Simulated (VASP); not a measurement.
Here is a VASP 6.6.1 calculation.

The input INCAR:

```
PREC = Accurate
ENCUT = 500
EDIFF = 1E-6
ISMEAR = -1
SIGMA = 0.02
LREAL = False
LASPH = True
NELM = 120
ALGO = Normal
ISIF = 2
LWAVE = False
LCHARG = False
GGA = PS
NBANDS = 16
GGA_COMPAT = False
```

File KPOINTS:

```
Automatic mesh
0
Gamma
  14 14 14
```

POSCAR

```
SiRu
1.0
    2.8565946303      0.0000000000      0.0000000000
    0.0000000000      2.8565946303      0.0000000000
    0.0000000000      0.0000000000      2.8565946303
Ru Si
1 1
Direct
    0.0000000000      0.0000000000      0.0000000000
    0.5000000000      0.5000000000      0.5000000000
```

Potentials or basis: VASP PAW PBE potentials, release 64 (Ru_pv, Si).

Run with:

```sh
$ cat potpaw_PBE.64/Ru_pv/POTCAR potpaw_PBE.64/Si/POTCAR > POTCAR
$ mpirun -np 1 vasp_std > vasp.out
```

**Question.** Estimate the band gap on the k mesh.

**Answer.** Zero (bands 9 and 10 overlap by 1.01 eV).

**Question.** Estimate the pressure.

**Answer.** 17.7 GPa.

Caveat: the cell stands under pressure; the PAW data sets were made with another functional, which shifts forces and pressure a little.

Timing: the PBEsol single point behind this (2 atoms in its input) took 12 s (wall time) on one MPI rank of Intel Xeon 6975P-C (Granite Rapids). The host was shared with other jobs, which can slow a run.
